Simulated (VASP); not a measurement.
Write the native input for VASP 6.6.1 that does the following.

- Task: single point
- Functional: PBE
- Potentials or basis: VASP PAW PBE potentials, release 64 (Al, N)
- Cutoff: 600 eV
- k mesh: 3 × 3 × 4
- Occupations: gaussian, width 0.2 eV
- Spin: no spin polarisation
- Dipole correction: no
- Further INCAR settings: ALGO = Normal; EDIFF = 1e-06; NBANDS = 23

The structure of Al7N lies in POSCAR:

```
Al7N
1.0
    5.6323083546      0.0000000000      0.0000000000
   -2.8161541773      4.8777221170      0.0000000000
    0.0000000000      0.0000000000      4.4996377504
Al N
7 1
Direct
    1.0020681936      0.5010340968      0.5000000000
    0.4989659032      0.5010340968      0.5000000000
    0.4989659032     -0.0020681936      0.5000000000
    0.1578089396      0.3156178792      0.0000000000
    0.1578089396      0.8421910604      0.0000000000
    0.6843821208      0.8421910604      0.0000000000
    0.6666666667      0.3333333333      0.0000000000
    0.0000000000      0.0000000000      0.5000000000
```

The cell was generated, and may not be a known phase.

These files were run (other wordings do the same):

INCAR

```
PREC     = Accurate       # precision mode
ENCUT    = 600            # plane-wave cutoff, eV
EDIFF    = 1E-6           # SCF threshold, eV
ISMEAR   = 0              # smearing method
SIGMA    = 0.2            # smearing width, eV
LREAL    = False          # projectors in reciprocal space
LASPH    = True           # aspherical terms in the spheres
NELM     = 120            # most SCF steps
ALGO     = Normal         # electronic algorithm
ISIF     = 2              # what is computed and relaxed
LWAVE    = False          # write WAVECAR
LCHARG   = False          # write CHGCAR
GGA      = PE             # functional
NBANDS   = 23             # bands
GGA_COMPAT= False
```

KPOINTS

```
Automatic mesh
0
Gamma
  3 3 4
```

Potentials or basis: VASP PAW PBE potentials, release 64 (Al, N).

Command:

```console
$ cat potpaw_PBE.64/Al/POTCAR potpaw_PBE.64/N/POTCAR > POTCAR
$ mpirun -np 1 vasp_std > vasp.out
```

It gave:

```
Pressure               : -0.1 GPa
Largest force          : 0.041 eV/Å
Band gap on the k mesh : zero (bands 13 and 14 overlap by 3.67 eV)
```

Caveat: the k points lie up to 0.43 Å⁻¹ apart, too coarse for converged energies and pressures of a metal.

It took 32 s on 1 thread of Intel Xeon 8481C, on a shared host, peak memory 0.27 GiB.
